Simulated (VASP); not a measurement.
## ScGa2AsP2: relaxation of cell and atoms with PBE

The system is ScGa2AsP2.

```xyz
6
Lattice="5.0737 0.0000 0.0000 0.0000 5.0737 0.0000 0.0000 0.0000 5.0499" Properties=species:S:1:pos:R:3 pbc="T T T"
Sc    0.0000    0.0000    0.0000
Ga    0.0000    0.0000    2.5249
Ga    2.5369    2.5369    0.0000
P     0.0000    2.5369    2.5249
P     2.5369    0.0000    2.5249
As    2.5369    2.5369    2.5249
```

The cell was generated, and may not be a known phase.

```yaml
Program: VASP 6.6.1
Task: relaxation of cell and atoms
Functional: PBE
Potentials_or_basis: VASP PAW PBE potentials, release 64 (Sc_sv, Ga_d, P, As)
Cutoff: 600 eV
k_mesh: 4 × 4 × 4
Occupations: gaussian, width 0.1 eV
Spin: no spin polarisation
Dipole_correction: no
Further_INCAR_settings: ALGO = Normal; EDIFF = 1e-06; IBRION = 2; EDIFFG = -0.04; NSW = 90; ISIF = 3
```

The relaxed volume is 21.82 Å³/atom, the relaxed cell is a = 4.999 Å, b = 4.999 Å, c = 5.239 Å, α = 90.00°, β = 90.00°, γ = 90.00° and the space group after relaxing (to 0.1 Å) is P4/mmm (No. 123). The energy gained by relaxing is 18.0 meV/atom, the ionic steps are 4 and the pressure after relaxing is -0.1 GPa. The band gap on the k mesh is zero (bands 26 and 27 overlap by 0.52 eV).

Step by step:
```tsv
step	energy change (eV)	largest force (eV/Å)	pressure (GPa)	volume (Å³)
1	0.0000	0.0000	1.15	130.00
2	-0.1023	0.0000	-0.82	132.84
3	-0.1026	0.0000	-0.73	132.69
4	-0.1078	0.0000	-0.08	130.91
```

Final structure:
```
CELL_PARAMETERS angstrom
4.99862 0.00000 0.00000
0.00000 4.99862 0.00000
0.00000 0.00000 5.23917
ATOMIC_POSITIONS crystal
Sc 0.00000 0.00000 0.00000
Ga 0.00000 0.00000 0.50000
Ga 0.50000 0.50000 0.00000
P 0.00000 0.50000 0.50000
P 0.50000 0.00000 0.50000
As 0.50000 0.50000 0.50000
```

Levels at points of the mesh, in eV from the Fermi level:
| k point | band 24 | band 25 | band 26 | band 27 | band 28 | band 29 |
| --- | --- | --- | --- | --- | --- | --- |
| (0.00, 0.00, 0.00) | -2.43 | -0.70 | -0.68 | 0.64 | 0.74 | 0.74 |
| (0.50, 0.00, 0.00) | -1.16 | -0.50 | -0.45 | -0.15 | 0.33 | 0.85 |
| (0.50, 0.50, 0.00) | -0.21 | -0.21 | -0.05 | 0.03 | 0.50 | 0.50 |
| (0.00, 0.00, 0.50) | -2.14 | -1.66 | 0.34 | 0.34 | 0.38 | 0.87 |
| (0.50, 0.00, 0.50) | -0.80 | -0.36 | -0.30 | -0.18 | 1.05 | 1.06 |
| (0.50, 0.50, 0.50) | 0.18 | 0.19 | 0.19 | 0.94 | 1.03 | 1.07 |

Wall time 120 s on 1 thread of Intel(R) Xeon(R) 6975P-C (Granite Rapids), with other jobs on the host, peak memory 0.32 GiB.
